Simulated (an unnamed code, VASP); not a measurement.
## One calculation of NbP, two programs

Contents of INCAR:

```
PREC     = Accurate       # precision mode
ENCUT    = 520            # plane-wave cutoff, eV
EDIFF    = 1E-7           # SCF threshold, eV
ISMEAR   = -1             # smearing method
SIGMA    = 0.05           # smearing width, eV
LREAL    = F              # projectors in reciprocal space
LASPH    = T              # aspherical terms in the spheres
NELM     = 150            # most SCF steps
ALGO     = Normal         # electronic algorithm
ISIF     = 2              # what is computed and relaxed
LWAVE    = F              # write WAVECAR
LCHARG   = F              # write CHGCAR
LMAXMIX  = 4              # l up to which the mixer works
LDAU     = T              # DFT+U
LDAUTYPE = 2            
LDAUL    = 2 -1           # shell
LDAUU    = 5 0            # U, eV
LDAUJ    = 0 0          
LDAUPRINT= 1            
GGA      = CA             # functional
NBANDS   = 26             # bands
```

Contents of KPOINTS:

```
regular mesh
0
Gamma
  11 11 11
```

Contents of POSCAR:

```
NbP
1.0
   -1.6749232544      1.6749232544      5.7401081759
    1.6749232544     -1.6749232544      5.7401081759
    1.6749232544      1.6749232544     -5.7401081759
Nb P
2 2
Direct
    0.2498808000      0.7498808000      0.5000000000
    0.4998808000      0.4998808000      0.0000000000
    0.8327477700      0.3327477700      0.5000000000
    0.0827477700      0.0827477700      0.0000000000
```

The input input.yaml:

```yaml
crystal:
  lattice:
    - [-1.6749232544, 1.6749232544, 5.7401081759]
    - [1.6749232544, -1.6749232544, 5.7401081759]
    - [1.6749232544, 1.6749232544, -5.7401081759]
  atoms:
    - { symbol: Nb, position: [0.2498808, 0.7498808, 0.5] }
    - { symbol: Nb, position: [0.4998808, 0.4998808, 0.0] }
    - { symbol: P, position: [0.83274777, 0.33274777, 0.5] }
    - { symbol: P, position: [0.08274777, 0.08274777, 0.0] }
hamiltonian:
  xc: lda
  pseudopotentials: { kind: paw }
  hubbard: { sites: [{ species: Nb, l: d, u_eff: 5.0 }] }
kpoints:
  mp_grid: { grid: [11, 11, 11] }
  band_path:
    path:
      - [[0.0, 0.0, 0.0], [-0.5, 0.5, 0.0], [-0.5, 0.5, -0.0425715708], [-0.2712857854, 0.2712857854, -0.2712857854], [0.0, 0.0, 0.0], [0.5, 0.5, -0.5], [0.2712857854, 0.7287142146, -0.7287142146], [0.0, 0.5, -0.5], [-0.25, 0.75, -0.25], [0.0425715708, 0.9574284292, -0.5], [0.5, 0.5, -0.5]]
      - [[-0.5, 0.5, 0.0], [-0.25, 0.75, -0.25]]
    npoints: 14
scf:
  occupations: { method: fermi_dirac, width: 0.05 }
  n_extra_bands: 10
output:
  forces: true
  stress: true
  eigenvalues: true
  fatbands: false
```

Alike in both runs: functional LDA; k mesh 11 × 11 × 11; occupations fermi-dirac, width 0.05 eV; no spin polarisation; Hubbard terms Nb d U = 5.0 eV.

|  | VASP | unnamed code |
| --- | --- | --- |
| version | VASP 6.6.1 | unnamed code |
| potentials or method | VASP PAW LDA potentials, release 64 (Nb_sv, P) | unnamed-code PAW |
| plane-wave cutoff (eV) | 520 | 420 |
| valence electrons in the cell | 36 | 36 |
| task | single point | band structure |

|  | VASP | unnamed code | unnamed code less VASP |
| --- | --- | --- | --- |
| gap on the k mesh at the Fermi level (eV) | none | none | - |
| pressure (GPa) | -2.2 | -7.1 | -4.91 |
| traceless stress, the component that is largest in VASP (GPa) | -0.23 | 0.75 | +0.989 |
| rms of the force components (eV/Å) | 0.000 | 0.008 | +0.0074 |

LDA's correlation is that of Perdew and Zunger in VASP and of Perdew and Wang (1992) in the unnamed code. The programs project onto different local orbitals, so the same U acts differently, and such runs can settle in different states. Atom by atom the forces differ by 0.008 eV/Å (rms over components). A gap of «none» marks a metal or a gap that the smearing closes.

Run times:

|  | VASP | unnamed code |
| --- | --- | --- |
| wall time | not given | 25 s |
| run on | 1 core | 2 threads |
| processor | Intel Xeon 6975P-C (Granite Rapids) | Arm Neoverse V1 |
| launch command | `mpirun -np 1 vasp_std > vasp.out` | `dft run input.yaml --threads 2 --pin off --max-ram 5632MiB --backend cpu --events-out ev --progress --plain --runs-dir out` |

Each time is that of a single run on a host shared with other jobs, which can slow it. A run may also have computed things that aren't shown. The unnamed code was a development build.
